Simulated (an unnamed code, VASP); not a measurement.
**Ru2C5 in VASP and in the unnamed code**

```
Ru C
1.0
     2.53412    0.00000    0.00000
    -1.26706    2.19462    0.00000
     0.00000    0.00000   32.53684
Ru C
4 10
Direct
  0.66667 0.33333 0.96604
  0.33333 0.66667 0.89892
  0.33333 0.66667 0.03396
  0.66667 0.33333 0.10108
  0.33333 0.66667 0.50000
  0.66667 0.33333 0.50000
  0.00000 0.00000 0.62910
  0.66667 0.33333 0.62910
  0.00000 0.00000 0.37090
  0.33333 0.66667 0.37090
  0.66667 0.33333 0.75928
  0.33333 0.66667 0.75929
  0.33333 0.66667 0.24072
  0.66667 0.33333 0.24071
```

Alike in both runs: functional PBE; k mesh 12 × 12 × 1; occupations gaussian, width 0.1 eV; no spin polarisation.

The unnamed code relaxed the structure, and its values are those at the end. VASP's run is a single point on that final structure, the one shown.

|  | VASP | unnamed code |
| --- | --- | --- |
| version | VASP 6.6.1 | unnamed code |
| potentials or method | VASP PAW PBE potentials, release 64 (Ru_pv, C) | scalar-relativistic, plane waves, PAW |
| plane-wave cutoff (eV) | 520 | 420 |
| valence electrons in the cell | 96 | 104 |

```tsv
	VASP	unnamed code	unnamed code less VASP
gap on the k mesh at the Fermi level (eV)	none	none	-
pressure (GPa)	0.3	0.0	-0.25
rms of the force components (eV/Å)	0.003	0.001	-0.0019
```

A gap of «none» marks a metal or a gap that the smearing closes. VASP's potentials hold 96 valence electrons a cell and the unnamed code's 104, so a difference there can come from the potentials and not from the codes.

Run times:

- unnamed code: 41 s of wall time on 1 thread of an Intel Xeon Platinum 8259CL (Skylake/Cascade Lake), started by `dft run input.yaml --threads 1 --pin off --max-ram 2560MiB --backend cpu --events-out ev --progress --plain --runs-dir out`.

Each time is that of a single run on a host shared with other jobs, which can slow it. The unnamed code's time covers its whole relaxation, of 2 steps. The unnamed code was a development build. These times show the scale of the cost.
